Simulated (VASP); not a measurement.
A run of VASP 6.6.1 is set up as follows.

INCAR

```
ALGO = Normal
EDIFF = 1E-6
ENCUT = 500
GGA = PS
GGA_COMPAT = False
ISIF = 2
ISMEAR = 0
LASPH = True
LCHARG = True
LELF = True
LREAL = False
LVHAR = True
LWAVE = False
NBANDS = 21
NELM = 120
PREC = Accurate
SIGMA = 0.1
```

KPOINTS

```
k-points
0
Gamma
  6 6 6
```

Contents of POSCAR:

```
Ge
1.0
    0.0000000000      2.8400000000      2.8400000000
    2.8400000000      0.0000000000      2.8400000000
    2.8400000000      2.8400000000      0.0000000000
Ge
2
Direct
    0.0000000000      0.0000000000      0.0000000000
    0.2500000000      0.2500000000      0.2500000000
```

Potentials or basis: VASP PAW PBE potentials, release 64 (Ge_d).

Launch:

```sh
$ cat potpaw_PBE.64/Ge_d/POTCAR > POTCAR
$ mpirun -np 1 vasp_std > vasp.out
```

Task: What does it give for the pressure?

Result: -0.2 GPa.

Task: Estimate the band gap on the k mesh.

Result: Zero (filled and empty bands touch).

Caveat: semilocal functionals underestimate gaps, and a narrow one can read as zero; the PAW data sets were made with another functional, which shifts forces and pressure a little.

Run time: the PBEsol single point behind this (2 atoms in its input) took 25 s on one MPI rank of Intel Xeon 8259CL. The host was shared, so the time is rough.
